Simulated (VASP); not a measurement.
# MgSi64 (a cell with a defect) in VASP: single point with PBEsol

Aim: the single point of MgSi64 (a cell with a defect) with PBEsol.

Everything below comes from runs of VASP 6.6.1. Logs are shortened: lines on timing, memory, paths and dates and some standing lists are left out, and cuts for length are marked.

## 1. The cell of the first run

The cell holds a defect, 65 atoms: a = 10.866 Å, b = 10.866 Å, c = 10.866 Å, α = 90.00°, β = 90.00°, γ = 90.00°.

## 2. Single point, PBEsol

Contents of INCAR:

```
PREC = Accurate
ENCUT = 520
EDIFF = 1E-6
ISMEAR = -1
SIGMA = 0.05
LREAL = Auto
LASPH = True
NELM = 120
ALGO = Normal
ISIF = 2
LWAVE = False
LCHARG = True
GGA = PS
LELF = True
LVHAR = True
NBANDS = 167
NELECT = 256.0
GGA_COMPAT = False
```

Contents of KPOINTS:

```
Automatic mesh
0
Gamma
  1 1 1
```

Contents of POSCAR:

```
MgSi64
1.0
   10.8655790000      0.0000000000      0.0000000000
    0.0000000000     10.8655790000      0.0000000000
    0.0000000000      0.0000000000     10.8655790000
Si Mg
64 1
Direct
    0.9918800000      0.9914800000      0.9921100000
    0.9995100000      0.9991000000      0.5003900000
    0.9995100000      0.4997500000      0.9997400000
    0.9944500000      0.5060900000      0.5067100000
    0.5001800000      0.9991000000      0.9997300000
    0.5064800000      0.9940700000      0.5067100000
    0.5064800000      0.5060800000      0.9946800000
    0.5010900000      0.5006800000      0.5013100000
    0.1156000000      0.1152000000      0.1158200000
    0.1239500000      0.1235600000      0.6255700000
    0.1239500000      0.6249600000      0.1241800000
    0.1271200000      0.6263700000      0.6270000000
    0.6253500000      0.1235600000      0.1241700000
    0.6267700000      0.1267100000      0.6269900000
    0.6267700000      0.6263600000      0.1273400000
    0.6258700000      0.6254600000      0.6260900000
    0.2494700000      0.2490500000      0.9958800000
    0.2505900000      0.2502000000      0.5046600000
    0.2496600000      0.7492800000      0.0003300000
    0.2501700000      0.7500700000      0.4999300000
    0.7496800000      0.2492600000      0.0003300000
    0.7504700000      0.2497600000      0.4999300000
    0.7494000000      0.7489900000      0.9991400000
    0.7500300000      0.7496400000      0.5004500000
    0.3826800000      0.3822800000      0.1179300000
    0.3770000000      0.3765900000      0.6264100000
    0.3761400000      0.8738900000      0.1238800000
    0.3744000000      0.8735800000      0.6268100000
    0.8742900000      0.3757300000      0.1238900000
    0.8739700000      0.3740000000      0.6268100000
    0.8728400000      0.8724300000      0.1263300000
    0.8749600000      0.8745600000      0.6251300000
    0.2494700000      0.9952500000      0.2496800000
    0.2496600000      0.9997200000      0.7499000000
    0.2505900000      0.5040400000      0.2508200000
    0.2501700000      0.4993000000      0.7506900000
    0.7496800000      0.9997200000      0.2498800000
    0.7494000000      0.9985200000      0.7496100000
    0.7504700000      0.4993000000      0.2503900000
    0.7500300000      0.4998300000      0.7502700000
    0.3826800000      0.1173100000      0.3829100000
    0.3761400000      0.1232500000      0.8745100000
    0.3770000000      0.6257800000      0.3772200000
    0.3744000000      0.6261900000      0.8742000000
    0.8742900000      0.1232600000      0.3763500000
    0.8728400000      0.1257100000      0.8730600000
    0.8739700000      0.6262000000      0.3746200000
    0.8749600000      0.6245000000      0.8751900000
    0.9956600000      0.2490700000      0.2497000000
    0.0001100000      0.2492600000      0.7499000000
    0.0001100000      0.7492800000      0.2498800000
    0.9989200000      0.7490000000      0.7496200000
    0.5044400000      0.2501900000      0.2508200000
    0.4997100000      0.2497600000      0.7507000000
    0.4997100000      0.7500800000      0.2503900000
    0.5002300000      0.7496300000      0.7502600000
    0.1177000000      0.3822900000      0.3829200000
    0.1236700000      0.3757300000      0.8745100000
    0.1236700000      0.8738900000      0.3763500000
    0.1261100000      0.8724400000      0.8730700000
    0.6261900000      0.3765900000      0.3772200000
    0.6265800000      0.3740000000      0.8742100000
    0.6265800000      0.8735800000      0.3746200000
    0.6249300000      0.8745500000      0.8751800000
    0.2491300000      0.2487100000      0.2493400000
```

Potentials or basis: VASP PAW PBE potentials, release 64 (Si, Mg).

Command:

```sh
cat potpaw_PBE.64/Si/POTCAR potpaw_PBE.64/Mg/POTCAR > POTCAR
mpirun -np 1 vasp_gam > vasp.out
```

OUTCAR:

```text
PREC = Accurate
   ENCUT = 520
   EDIFF = 1E-6
   ISMEAR = -1
   LREAL = Auto
   LASPH = True
   NELM = 120
   ISIF = 2
   GGA = PS
   NELECT = 256.0

 ion  position               nearest neighbor table
   1  0.992  0.991  0.992-   9 2.33  31 2.34  60 2.34  46 2.34
   2  1.000  0.999  0.500-  59 2.34  45 2.34  32 2.35  10 2.35
   3  1.000  0.500  1.000-  29 2.34  58 2.34  48 2.35  11 2.35
   4  0.994  0.506  0.507-  57 2.33  30 2.34  47 2.34  12 2.34
   5  0.500  0.999  1.000-  27 2.34  42 2.34  64 2.35  13 2.35
   6  0.506  0.994  0.507-  41 2.33  28 2.34  63 2.34  14 2.34
   7  0.506  0.506  0.995-  25 2.33  62 2.34  44 2.34  15 2.34
   8  0.501  0.501  0.501-  43 2.34  26 2.34  61 2.34  16 2.35
   9  0.116  0.115  0.116-   1 2.33  17 2.44  33 2.44  49 2.44  65 2.51
  10  0.124  0.124  0.626-  50 2.35  34 2.35   2 2.35  18 2.35
  11  0.124  0.625  0.124-  51 2.35  19 2.35   3 2.35  35 2.35
  12  0.127  0.626  0.627-  52 2.34   4 2.34  36 2.35  20 2.35
  13  0.625  0.124  0.124-  21 2.35  37 2.35   5 2.35  53 2.35
  14  0.627  0.127  0.627-  38 2.34   6 2.34  22 2.35  54 2.35
  15  0.627  0.626  0.127-  23 2.34   7 2.34  39 2.35  55 2.35
  16  0.626  0.625  0.626-  40 2.35  56 2.35  24 2.35   8 2.35
  17  0.249  0.249  0.996-  42 2.35  58 2.35   9 2.44  25 2.44  65 2.75
[... 32 lines left out ...]
  50  0.000  0.249  0.750-  10 2.35  30 2.35  46 2.35  58 2.35
  51  0.000  0.749  0.250-  11 2.35  47 2.35  31 2.35  59 2.35
  52  0.999  0.749  0.750-  12 2.34  32 2.35  48 2.35  60 2.35
  53  0.504  0.250  0.251-  13 2.35  61 2.35  41 2.43  25 2.43  65 2.77
  54  0.500  0.250  0.751-  14 2.35  26 2.35  42 2.35  62 2.35
  55  0.500  0.750  0.250-  15 2.35  43 2.35  27 2.35  63 2.35
  56  0.500  0.750  0.750-  44 2.34  28 2.34  16 2.35  64 2.35
  57  0.118  0.382  0.383-   4 2.33  18 2.43  35 2.43  49 2.44  65 2.50
  58  0.124  0.376  0.875-   3 2.34  36 2.35  17 2.35  50 2.35
  59  0.124  0.874  0.376-   2 2.34  33 2.35  20 2.35  51 2.35
  60  0.126  0.872  0.873-   1 2.34  19 2.35  34 2.35  52 2.35
  61  0.626  0.377  0.377-   8 2.34  22 2.35  39 2.35  53 2.35
  62  0.627  0.374  0.874-   7 2.34  40 2.34  21 2.35  54 2.35
  63  0.627  0.874  0.375-   6 2.34  24 2.34  37 2.35  55 2.35
  64  0.625  0.875  0.875-   5 2.35  23 2.35  38 2.35  56 2.35
  65  0.249  0.249  0.249-  41 2.50  25 2.50  57 2.50   9 2.51  17 2.75  33 2.75  49 2.75  53 2.77
                            18 2.77  35 2.77

  LATTYP: Found a simple cubic cell.
 ALAT       =    10.8655790000

  Lattice vectors:

 A1 = (  10.8655790000,   0.0000000000,   0.0000000000)
 A2 = (   0.0000000000,  10.8655790000,   0.0000000000)
 A3 = (   0.0000000000,   0.0000000000,  10.8655790000)

Analysis of symmetry for initial positions (statically):
=====================================================================
 Subroutine PRICEL returns:
 Original cell was already a primitive cell.

 Routine SETGRP: Setting up the symmetry group for a
 simple cubic supercell.

 Subroutine GETGRP returns: Found  1 space group operations
 (whereof  1 operations were pure point group operations)
 out of a pool of 48 trial point group operations.

The static configuration has the point symmetry C_1 .

Analysis of symmetry for dynamics (positions and initial velocities):
=====================================================================
 Subroutine PRICEL returns:
 Original cell was already a primitive cell.

 Routine SETGRP: Setting up the symmetry group for a
 simple cubic supercell.

 Subroutine GETGRP returns: Found  1 space group operations
 (whereof  1 operations were pure point group operations)
 out of a pool of 48 trial point group operations.

The dynamic configuration has the point symmetry C_1 .

 Subroutine INISYM returns: Found  1 space group operations
 (whereof  1 operations are pure point group operations),
 and found     1 'primitive' translations

----------------------------------------------------------------------------------------

[... 148 lines left out ...]

 KPOINTS: Automatic mesh

Automatic generation of k-mesh.
 Grid dimensions read from file:
 generate k-points for:    1    1    1

 Generating k-lattice:

  Cartesian coordinates                     Fractional coordinates (reciprocal lattice)
     0.092033752  0.000000000  0.000000000     1.000000000  0.000000000  0.000000000
     0.000000000  0.092033752  0.000000000     0.000000000  1.000000000  0.000000000
     0.000000000  0.000000000  0.092033752     0.000000000  0.000000000  1.000000000

  Length of vectors
     0.092033752  0.092033752  0.092033752

  Shift w.r.t. Gamma in fractional coordinates (k-lattice)
     0.000000000  0.000000000  0.000000000

 Subroutine IBZKPT returns following result:
 ===========================================

 Found      1 irreducible k-points:

 Following reciprocal coordinates:
            Coordinates               Weight
  0.000000  0.000000  0.000000      1.000000
   k-points           NKPTS =      1   k-points in BZ     NKDIM =      1   number of bands    NBANDS=    167
   number of dos      NEDOS =    301   number of ions     NIONS =     65
   total plane-waves  NPLWV = 592704
   dimension x,y,z NGX =    84 NGY =   84 NGZ =   84
   dimension x,y,z NGXF=   168 NGYF=  168 NGZF=  168
   ions per type =              64   1
   NGX,Y,Z   is equivalent  to a cutoff of  12.85, 12.85, 12.85 a.u.
   NGXF,Y,Z  is equivalent  to a cutoff of  25.70, 25.70, 25.70 a.u.
 SYSTEM =  unknown system
   PREC   = accura    normal or accurate (medium, high low for compatibility)
   ISTART =      0    job   : 0-new  1-cont  2-samecut
   ICHARG =      2    charge: 1-file 2-atom 10-const
   ISPIN  =      1    spin polarized calculation?
   LNONCOLLINEAR =      F non collinear calculations
   LSORBIT =      F    spin-orbit coupling
   LASPH  =      T    aspherical Exc in radial PAW
   ENCUT  =  520.0 eV  38.22 Ry    6.18 a.u.  20.20 20.20 20.20*2*pi/ulx,y,z
   NELM   =    120;   NELMIN=  2; NELMDL= -5     # of ELM steps
   EDIFF  = 0.1E-05   stopping-criterion for ELM
   LREAL  =      T    real-space projection
   EDIFFG = 0.1E-04   stopping-criterion for IOM
   NSW    =      0    number of steps for IOM
   IBRION =     -1    ionic relax: 0-MD 1-quasi-New 2-CG
   NFREE  =      0    steps in history (QN), initial steepest desc. (CG)
   ISIF   =      2    stress and relaxation
   ISYM   =      2    0-nonsym 1-usesym 2-fastsym
   POTIM  = 0.5000    time-step for ionic-motion
   TEBEG  =    0.0;   TEEND  =   0.0 temperature during run
   PSTRESS=    0.0 pullay stress
   NELECT =     256.0000    total number of electrons
   NUPDOWN=      -1.0000    fix difference up-down
   EMIN   =  10.00;   EMAX   =-10.00  energy-range for DOS
   EFERMI =   0.00;   METHOD = LEGACY
   ISMEAR =    -1;   SIGMA  =   0.05  broadening in eV -4-tet -1-fermi 0-gaus
   EFERMI_NEDOS =   21; number of points for ismear=-14 and -15
   IALGO  =     38    algorithm
   IMIX   =      4    mixing-type and parameters
     AMIX     =   0.40;   BMIX     =  1.00
     AMIX_MAG =   1.60;   BMIX_MAG =  1.00
  volume/ion in A,a.u.               =      19.74       133.18
  Fermi-wavevector in a.u.,A,eV,Ry     =   0.956684  1.807871 12.452660  0.915245
  Thomas-Fermi vector in A             =   2.085634
   LORBIT       =      0    0 simple, 1 ext, 2 COOP (PROOUT), +10 PAW based schemes
   GGA     = PS    functional components
   LHFCALC =     F    Hartree Fock is set to
   AEXX    =    0.0000 exact exchange contribution
   IVDW    =     0    specifies the selected vdW correction
   LEPSILON=     F    determine dielectric tensor
   LRPA    =     F    only Hartree local field effects (RPA)
 non-spin polarized calculation
  energy-cutoff  :      520.00
  volume of cell :     1282.80
 maximum number of plane-waves:     17253
 NGX is ok and might be reduce to    84

 number of electron     255.9999984 magnetization

 Free energy of the ion-electron system (eV)
  ---------------------------------------------------
  ext. energy  EPLUGINS =         0.00000000
  ---------------------------------------------------
  free energy    TOTEN  =      -373.21925821 eV

  energy without entropy =     -373.16128439  energy(sigma->0) =     -373.19027130

 E-fermi :   6.1026     XC(G=0):  -9.5490

 val. band max:        5.9284756511   @ k =   0.0000   0.0000   0.0000
 cond. band min:       6.2446096073   @ k =   0.0000   0.0000   0.0000
 fundamental gap:      0.3161339562
 Fermi energy:         6.1026101988

 k-point     1 :       0.0000    0.0000    0.0000
  band No.  band energies     occupation
      1      -6.1280      2.00000
      2      -5.1600      2.00000
      3      -5.0314      2.00000
      4      -5.0283      2.00000
      5      -5.0282      2.00000
      6      -4.9678      2.00000
[... 132 lines left out ...]
    139       6.9047      0.00000
    140       6.9047      0.00000
 [bands above 140 left out]

------------------------ aborting loop because EDIFF is reached ----------------------------------------

  FORCE on cell =-STRESS in cart. coord.  units (eV):
  Direction    XX          YY          ZZ          XY          YZ          ZX
  --------------------------------------------------------------------------------------
  -------------------------------------------------------------------------------------
  Total       -4.1696619     -4.1657367     -4.1696061     -0.6619305     -0.6611776     -0.6510999
  in kB       -5.2077821     -5.2028796     -5.2077124     -0.8267313     -0.8257909     -0.8132041
  external PRESSURE =      -5.2061247 kB  Pullay stress =       0.0000000 kB

 VOLUME and BASIS-vectors are now :
 -----------------------------------------------------------------------------
  energy-cutoff  :      520.00
  volume of cell :     1282.80
      direct lattice vectors                 reciprocal lattice vectors
    10.865579000  0.000000000  0.000000000     0.092033752  0.000000000  0.000000000
     0.000000000 10.865579000  0.000000000     0.000000000  0.092033752  0.000000000
     0.000000000  0.000000000 10.865579000     0.000000000  0.000000000  0.092033752

 POSITION                                       TOTAL-FORCE (eV/Angst)
 -----------------------------------------------------------------------------------
     10.77735     10.77300     10.77985         0.055112      0.055910      0.055282
     10.86025     10.85580      5.43703         0.016663      0.017206      0.024009
     10.86025      5.43007     10.86275         0.015062      0.025286      0.015096
     10.80528      5.49896      5.50570         0.011321      0.011894      0.011000
      5.43475     10.85580     10.86265         0.024856      0.015432      0.015058
      5.50320     10.80115      5.50570         0.010860      0.010247      0.010723
[... 57 lines left out ...]
      6.79023      9.50249      9.50934        -0.009596     -0.034482     -0.041550
      2.70694      2.70238      2.70922        -0.014520     -0.010909     -0.013182
 -----------------------------------------------------------------------------------
    total drift:                               -0.013956     -0.020359     -0.001763

  FREE ENERGIE OF THE ION-ELECTRON SYSTEM (eV)
  ---------------------------------------------------
  free  energy   TOTEN  =      -373.2192582129 eV

  energy  without entropy=     -373.1612843920  energy(sigma->0) =     -373.19027130
```

Wall time 7.2 min (1 thread of Intel Xeon (Emerald Rapids), shared host); peak memory 1 GiB.

What came out:

* Free energy: -373.2193 eV
* Largest force: 0.297 eV/Å

Forces in eV/Å, atoms in the order of the input:
```
Si   0.055  0.056  0.055
Si   0.017  0.017  0.024
Si   0.015  0.025  0.015
Si   0.011  0.012  0.011
Si   0.025  0.015  0.015
Si   0.011  0.010  0.011
Si   0.009  0.011  0.012
Si   0.028  0.029  0.027
Si   0.172  0.171  0.172
Si   0.007  0.006  0.008
Si   0.005  0.005  0.005
Si  -0.058 -0.008 -0.008
Si   0.009  0.005  0.007
Si  -0.008 -0.056 -0.007
Si  -0.007 -0.006 -0.057
Si  -0.022 -0.020 -0.021
Si  -0.001  0.000  0.016
Si  -0.006 -0.006 -0.009
Si   0.035  0.023  0.019
Si   0.038  0.017  0.031
Si   0.025  0.033  0.019
Si   0.019  0.032  0.032
Si   0.027  0.026  0.085
Si   0.028  0.026  0.030
Si  -0.098 -0.098  0.078
Si  -0.058 -0.058  0.008
Si  -0.045 -0.042  0.004
Si  -0.050 -0.036 -0.005
Si  -0.043 -0.044  0.004
Si  -0.036 -0.050 -0.005
Si  -0.045 -0.042 -0.044
Si  -0.039 -0.036 -0.010
Si   0.000  0.019  0.000
Si   0.031  0.014  0.024
Si  -0.005 -0.008 -0.005
Si   0.035  0.033  0.017
Si   0.021  0.013  0.034
Si   0.027  0.086  0.028
Si   0.017  0.032  0.034
Si   0.029  0.022  0.032
Si  -0.098  0.078 -0.096
Si  -0.044  0.004 -0.042
Si  -0.058  0.010 -0.059
Si  -0.052 -0.006 -0.037
Si  -0.043  0.003 -0.042
Si  -0.044 -0.043 -0.046
Si  -0.036 -0.007 -0.051
Si  -0.038 -0.004 -0.042
Si   0.018 -0.001 -0.001
Si   0.018  0.033  0.024
Si   0.019  0.023  0.035
Si   0.085  0.027  0.027
Si  -0.009 -0.005 -0.005
Si   0.032  0.033  0.018
Si   0.031  0.014  0.036
Si   0.029  0.027  0.030
Si   0.080 -0.099 -0.100
Si   0.003 -0.044 -0.043
Si   0.003 -0.044 -0.043
Si  -0.044 -0.042 -0.046
Si   0.008 -0.057 -0.059
Si  -0.006 -0.049 -0.037
Si  -0.005 -0.035 -0.050
Si  -0.010 -0.034 -0.042
Mg  -0.015 -0.011 -0.013
```

Caveat: the k points lie up to 0.58 Å⁻¹ apart; the cell carries a net charge on a neutralising background, which shifts energy and pressure; the cell is charged against a uniform background, so pressure and absolute levels hang on convention; the PAW data sets were made with another functional, which shifts forces and pressure a little.
